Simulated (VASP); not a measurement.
# ZnS (F-43m) in VASP: single point with PBE

Aim: the single point of ZnS with PBE.

Program: VASP 6.6.1. These are calculated values, not measurements. Logs are shortened: lines on timing, memory, paths and dates and some standing lists are left out, and cuts for length are marked.

### Step 1. The cell of the first run

Symmetry: F-43m, No. 216, cubic system. The conventional cell has a = 5.497 Å, b = 5.497 Å, c = 5.497 Å, α = 90.00°, β = 90.00°, γ = 90.00°. Zn (site symmetry -43m) has 4 S at 2.38 Å within 3.1 Å. S (site symmetry -43m) has 4 Zn at 2.38 Å within 3.1 Å.

### Step 2. Single point, PBE (20.77 Å³/atom)

File INCAR:

```
SYSTEM = ZnS
PREC = Accurate ; ENCUT = 500
EDIFF = 1E-6 ; ISMEAR = 0
SIGMA = 0.02 ; LREAL = .False.
LASPH = .True. ; NELM = 120
ALGO = Normal ; ISIF = 2
LWAVE = .False. ; LCHARG = .False.
GGA = PE ; NBANDS = 16
GGA_COMPAT = .False.
```

File KPOINTS:

```
Automatic mesh
0
Gamma
  10 10 10
  0 0 0
```

File POSCAR:

```
ZnS
1.0
    0.0000000000      2.7487483504      2.7487483504
    2.7487483504      0.0000000000      2.7487483504
    2.7487483504      2.7487483504      0.0000000000
Zn S
1 1
Direct
    0.2500000000      0.2500000000      0.2500000000
    0.0000000000      0.0000000000      0.0000000000
```

Potentials or basis: VASP PAW PBE potentials, release 64 (Zn, S).

Run with:

```console
> cat potpaw_PBE.64/Zn/POTCAR potpaw_PBE.64/S/POTCAR > POTCAR
> mpirun -np 1 vasp_std > vasp.out
```

OUTCAR:

```text
SYSTEM = ZnS
   PREC = Accurate
   ENCUT = 500
   EDIFF = 1E-6
   ISMEAR = 0
   LREAL = .False.
   LASPH = .True.
   NELM = 120
   ISIF = 2
   GGA = PE

 ion  position               nearest neighbor table
   1  0.250  0.250  0.250-   2 2.38   2 2.38   2 2.38   2 2.38
   2  0.000  0.000  0.000-   1 2.38   1 2.38   1 2.38   1 2.38

  LATTYP: Found a face centered cubic cell.
 ALAT       =     5.4974967008

  Lattice vectors:

 A1 = (   0.0000000000,   2.7487483504,   2.7487483504)
 A2 = (   2.7487483504,   0.0000000000,   2.7487483504)
 A3 = (   2.7487483504,   2.7487483504,   0.0000000000)

Analysis of symmetry for initial positions (statically):
=====================================================================
 Subroutine PRICEL returns:
 Original cell was already a primitive cell.

 Routine SETGRP: Setting up the symmetry group for a
 face centered cubic supercell.

 Subroutine GETGRP returns: Found 24 space group operations
 (whereof 24 operations were pure point group operations)
 out of a pool of 48 trial point group operations.

The static configuration has the point symmetry T_d .

Analysis of symmetry for dynamics (positions and initial velocities):
=====================================================================
 Subroutine PRICEL returns:
 Original cell was already a primitive cell.

 Routine SETGRP: Setting up the symmetry group for a
 face centered cubic supercell.

 Subroutine GETGRP returns: Found 24 space group operations
 (whereof 24 operations were pure point group operations)
 out of a pool of 48 trial point group operations.

The dynamic configuration has the point symmetry T_d .

 Subroutine INISYM returns: Found 24 space group operations
 (whereof 24 operations are pure point group operations),
 and found     1 'primitive' translations

----------------------------------------------------------------------------------------

                                     Primitive cell

  volume of cell :      41.5370

  direct lattice vectors                    reciprocal lattice vectors
     0.000000000  2.748748350  2.748748350    -0.181900973  0.181900973  0.181900973
     2.748748350  0.000000000  2.748748350     0.181900973 -0.181900973  0.181900973
     2.748748350  2.748748350  0.000000000     0.181900973  0.181900973 -0.181900973

  length of vectors
     3.887317197  3.887317197  3.887317197     0.315061728  0.315061728  0.315061728

  position of ions in fractional coordinates (direct lattice)
     0.250000000  0.250000000  0.250000000
     0.000000000  0.000000000  0.000000000

  ion indices of the primitive-cell ions
   primitive index   ion index
                 1           1
                 2           2

----------------------------------------------------------------------------------------

 KPOINTS: Automatic mesh

Automatic generation of k-mesh.
 Grid dimensions read from file:
 generate k-points for:   10   10   10

 Generating k-lattice:

  Cartesian coordinates                     Fractional coordinates (reciprocal lattice)
    -0.018190097  0.018190097  0.018190097     0.100000000  0.000000000  0.000000000
     0.018190097 -0.018190097  0.018190097     0.000000000  0.100000000  0.000000000
     0.018190097  0.018190097 -0.018190097     0.000000000  0.000000000  0.100000000

  Length of vectors
     0.031506173  0.031506173  0.031506173

  Shift w.r.t. Gamma in fractional coordinates (k-lattice)
     0.000000000  0.000000000  0.000000000

 Subroutine IBZKPT returns following result:
 ===========================================

 Found     47 irreducible k-points:

 Following reciprocal coordinates:
            Coordinates               Weight
  0.000000  0.000000  0.000000      1.000000
  0.100000  0.000000  0.000000      8.000000
  0.200000  0.000000  0.000000      8.000000
  0.300000  0.000000  0.000000      8.000000
  0.400000  0.000000  0.000000      8.000000
  0.500000  0.000000  0.000000      4.000000
[... 16 lines left out ...]
  0.300000  0.300000  0.000000      6.000000
  0.400000  0.300000  0.000000     24.000000
 [... further k-points ...]
   k-points           NKPTS =     47   k-points in BZ     NKDIM =     47   number of bands    NBANDS=     16
   number of dos      NEDOS =    301   number of ions     NIONS =      2
   total plane-waves  NPLWV =  21952
   dimension x,y,z NGX =    28 NGY =   28 NGZ =   28
   dimension x,y,z NGXF=    56 NGYF=   56 NGZF=   56
   ions per type =               1   1
   NGX,Y,Z   is equivalent  to a cutoff of  11.97, 11.97, 11.97 a.u.
   NGXF,Y,Z  is equivalent  to a cutoff of  23.95, 23.95, 23.95 a.u.
 SYSTEM =  ZnS
   PREC   = accura    normal or accurate (medium, high low for compatibility)
   ISTART =      0    job   : 0-new  1-cont  2-samecut
   ICHARG =      2    charge: 1-file 2-atom 10-const
   ISPIN  =      1    spin polarized calculation?
   LNONCOLLINEAR =      F non collinear calculations
   LSORBIT =      F    spin-orbit coupling
   LASPH  =      T    aspherical Exc in radial PAW
   ENCUT  =  500.0 eV  36.75 Ry    6.06 a.u.   7.09  7.09  7.09*2*pi/ulx,y,z
   NELM   =    120;   NELMIN=  2; NELMDL= -5     # of ELM steps
   EDIFF  = 0.1E-05   stopping-criterion for ELM
   LREAL  =      F    real-space projection
   EDIFFG = 0.1E-04   stopping-criterion for IOM
   NSW    =      0    number of steps for IOM
   IBRION =     -1    ionic relax: 0-MD 1-quasi-New 2-CG
   NFREE  =      0    steps in history (QN), initial steepest desc. (CG)
   ISIF   =      2    stress and relaxation
   ISYM   =      2    0-nonsym 1-usesym 2-fastsym
   POTIM  = 0.5000    time-step for ionic-motion
   TEBEG  =    0.0;   TEEND  =   0.0 temperature during run
   PSTRESS=    0.0 pullay stress
   NELECT =      18.0000    total number of electrons
   NUPDOWN=      -1.0000    fix difference up-down
   EMIN   =  10.00;   EMAX   =-10.00  energy-range for DOS
   EFERMI =   0.00;   METHOD = LEGACY
   ISMEAR =     0;   SIGMA  =   0.02  broadening in eV -4-tet -1-fermi 0-gaus
   EFERMI_NEDOS =   21; number of points for ismear=-14 and -15
   IALGO  =     38    algorithm
   IMIX   =      4    mixing-type and parameters
     AMIX     =   0.40;   BMIX     =  1.00
     AMIX_MAG =   1.60;   BMIX_MAG =  1.00
  volume/ion in A,a.u.               =      20.77       140.15
  Fermi-wavevector in a.u.,A,eV,Ry     =   1.238856  2.341098 20.881721  1.534763
  Thomas-Fermi vector in A             =   2.373363
   LORBIT       =      0    0 simple, 1 ext, 2 COOP (PROOUT), +10 PAW based schemes
   GGA     = PE    functional components
   LHFCALC =     F    Hartree Fock is set to
   AEXX    =    0.0000 exact exchange contribution
   IVDW    =     0    specifies the selected vdW correction
   LEPSILON=     F    determine dielectric tensor
   LRPA    =     F    only Hartree local field effects (RPA)
 non-spin polarized calculation
 Gauss-broadening in eV      SIGMA  =   0.02
  energy-cutoff  :      500.00
  volume of cell :       41.54
 maximum number of plane-waves:      1073
   NGX = 15   NGY = 15   NGZ = 15

 number of electron      17.9999990 magnetization

 Free energy of the ion-electron system (eV)
  ---------------------------------------------------
  ext. energy  EPLUGINS =         0.00000000
  ---------------------------------------------------
  free energy    TOTEN  =        -6.84618656 eV

  energy without entropy =       -6.84618656  energy(sigma->0) =       -6.84618656

 E-fermi :   1.7819     XC(G=0):  -9.3900

 val. band max:        1.6414047686   @ k =   0.0000   0.0000   0.0000
 cond. band min:       3.5333201516   @ k =   0.0000   0.0000   0.0000
 fundamental gap:      1.8919153829
 Fermi energy:         1.7818993335

 k-point     1 :       0.0000    0.0000    0.0000
  band No.  band energies     occupation
      1     -11.1540      2.00000
      2      -4.5075      2.00000
      3      -4.5075      2.00000
      4      -4.5075      2.00000
      5      -4.0684      2.00000
      6      -4.0684      2.00000
[... 8 lines left out ...]
     15      13.3415      0.00000
     16      13.3415      0.00000

 k-point     2 :       0.1000    0.0000    0.0000
  band No.  band energies     occupation
      1     -11.0851      2.00000
      2      -4.5049      2.00000
      3      -4.4952      2.00000
      4      -4.4952      2.00000
      5      -4.0694      2.00000
      6      -4.0694      2.00000
[... 8 lines left out ...]
     15      12.9158      0.00000
     16      13.8086      0.00000

 k-point     3 :       0.2000    0.0000    0.0000
  band No.  band energies     occupation
      1     -10.8956      2.00000
      2      -4.4805      2.00000
      3      -4.4647      2.00000
      4      -4.4647      2.00000
      5      -4.0693      2.00000
      6      -4.0693      2.00000
[... 8 lines left out ...]
     15      12.5106      0.00000
     16      13.9948      0.00000

 k-point     4 :       0.3000    0.0000    0.0000
  band No.  band energies     occupation
      1     -10.6400      2.00000
      2      -4.4320      2.00000
      3      -4.4320      2.00000
      4      -4.3870      2.00000
      5      -4.0620      2.00000
      6      -4.0620      2.00000
[... 8 lines left out ...]
     15      12.8509      0.00000
     16      13.4581      0.00000
[... 324 lines left out ...]
 k-point    22 :      -0.2000    0.2000    0.0000
  band No.  band energies     occupation
      1     -10.5533      2.00000
      2      -4.4109      2.00000
      3      -4.4103      2.00000
      4      -4.3758      2.00000
      5      -4.0865      2.00000
      6      -4.0349      2.00000
[... 8 lines left out ...]
     15      14.3172      0.00000
     16      15.9351      0.00000

 k-point    23 :       0.3000    0.3000    0.0000
  band No.  band energies     occupation
      1     -10.4680      2.00000
      2      -4.5258      2.00000
      3      -4.3285      2.00000
      4      -4.3285      2.00000
      5      -4.0915      2.00000
      6      -4.0255      2.00000
[... 8 lines left out ...]
     15      14.4001      0.00000
     16      17.8855      0.00000

 k-point    24 :       0.4000    0.3000    0.0000
  band No.  band energies     occupation
      1     -10.2878      2.00000
      2      -4.4905      2.00000
      3      -4.2890      2.00000
      4      -4.2788      2.00000
      5      -4.0397      2.00000
      6      -4.0188      2.00000
[... 8 lines left out ...]
     15      14.9119      0.00000
     16      17.1383      0.00000

 [... further k-points ...]

------------------------ aborting loop because EDIFF is reached ----------------------------------------

  FORCE on cell =-STRESS in cart. coord.  units (eV):
  Direction    XX          YY          ZZ          XY          YZ          ZX
  --------------------------------------------------------------------------------------
  -------------------------------------------------------------------------------------
  Total       -0.4672928     -0.4672928     -0.4672928      0.0000000     -0.0000000      0.0000000
  in kB      -18.0245610    -18.0245610    -18.0245610      0.0000000     -0.0000000      0.0000000
  external PRESSURE =     -18.0245610 kB  Pullay stress =       0.0000000 kB

 VOLUME and BASIS-vectors are now :
 -----------------------------------------------------------------------------
  energy-cutoff  :      500.00
  volume of cell :       41.54
      direct lattice vectors                 reciprocal lattice vectors
     0.000000000  2.748748350  2.748748350    -0.181900973  0.181900973  0.181900973
     2.748748350  0.000000000  2.748748350     0.181900973 -0.181900973  0.181900973
     2.748748350  2.748748350  0.000000000     0.181900973  0.181900973 -0.181900973

 POSITION                                       TOTAL-FORCE (eV/Angst)
 -----------------------------------------------------------------------------------
      1.37437      1.37437      1.37437         0.000000      0.000000      0.000000
      0.00000      0.00000      0.00000        -0.000000     -0.000000     -0.000000
 -----------------------------------------------------------------------------------
    total drift:                               -0.000000     -0.000000     -0.000001

  FREE ENERGIE OF THE ION-ELECTRON SYSTEM (eV)
  ---------------------------------------------------
  free  energy   TOTEN  =        -6.8461865574 eV

  energy  without entropy=       -6.8461865574  energy(sigma->0) =       -6.84618656
```

Run time: 22 s. Hardware: 1 thread of Intel Xeon 8481C, shared host; peak memory 0.17 GiB.

What came out:

- Free energy: -6.8462 eV
- Pressure: -1.8 GPa
- Band gap on the k mesh: 1.89 eV

Levels at points of the mesh, in eV from the valence-band top:
```csv
k point,band 5,band 6,band 7,band 8,band 9,band 10,band 11,band 12,band 13,band 14
"(0.00, 0.00, 0.00)",-5.71,-5.71,0.00,0.00,0.00,1.89,6.43,6.43,6.43,11.58
"(0.50, 0.00, 0.00)",-5.68,-5.53,-4.96,-0.79,-0.79,3.21,6.95,6.95,8.68,11.94
"(0.50, 0.50, 0.00)",-5.64,-5.51,-4.36,-2.04,-2.04,3.52,4.07,10.63,11.62,11.62
```
